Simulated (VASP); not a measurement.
**Te: single point with r2SCAN**

Te:

```
CELL_PARAMETERS angstrom
4.66503 0.00000 0.00000
0.00000 9.40399 0.00000
0.00000 0.00000 3.10729
ATOMIC_POSITIONS crystal
Te 0.80922 0.12087 0.00087
Te 0.69078 0.62087 0.99913
Te 0.19078 0.87913 0.00087
Te 0.30922 0.37913 0.99913
```

- Program: VASP 6.6.1
- Task: single point
- Functional: r2SCAN
- Potentials or basis: VASP PAW PBE potentials, release 64 (Te)
- Cutoff: 550 eV
- k mesh: 8 × 6 × 16
- Occupations: gaussian, width 0.1 eV
- Spin: no spin polarisation

* Pressure: 0.0 GPa
* Largest force: 0.014 eV/Å
* Band gap on the k mesh: zero (bands 12 and 13 overlap by 3.52 eV)

Forces in eV/Å, atoms in the order of the input:
```
Te  -0.006  0.013 -0.002
Te   0.006  0.013  0.002
Te   0.006 -0.013 -0.002
Te  -0.006 -0.013  0.002
```

Levels at points of the mesh, in eV from the Fermi level:
```csv
k point,band 8,band 9,band 10,band 11,band 12,band 13,band 14,band 15,band 16,band 17
"(0.00, 0.00, 0.00)",-2.64,-2.43,-2.15,0.95,1.26,2.11,2.88,2.97,3.53,4.69
"(0.50, 0.00, 0.00)",-2.90,-2.35,-2.35,2.22,2.22,2.83,2.83,3.85,3.85,7.32
"(0.00, 0.50, 0.00)",-3.09,-1.60,-1.60,0.40,0.40,2.40,2.40,4.23,4.23,4.25
"(0.50, 0.50, 0.00)",-4.66,-0.22,-0.22,0.99,0.99,2.83,2.83,3.85,3.85,7.88
"(0.00, 0.00, 0.50)",-3.58,-3.35,-2.54,-1.00,-0.65,-0.42,-0.31,2.79,3.01,4.50
"(0.50, 0.00, 0.50)",-4.50,-4.02,-4.02,-1.04,-1.04,-0.37,-0.37,2.75,2.75,3.94
"(0.00, 0.50, 0.50)",-4.06,-2.85,-2.85,-1.19,-1.19,0.20,0.20,2.40,2.40,4.48
"(0.50, 0.50, 0.50)",-4.51,-3.44,-3.44,-2.67,-2.67,1.58,1.58,2.88,2.88,3.52
```

Wall time 9.1 min on 1 thread of Intel(R) Xeon(R) 6975P-C (Granite Rapids), on a shared host, peak memory 0.54 GiB.

Caveat: the PAW data sets were made with another functional, which shifts forces and pressure a little; spin-orbit coupling is left out, which moves the levels of the heavy elements.
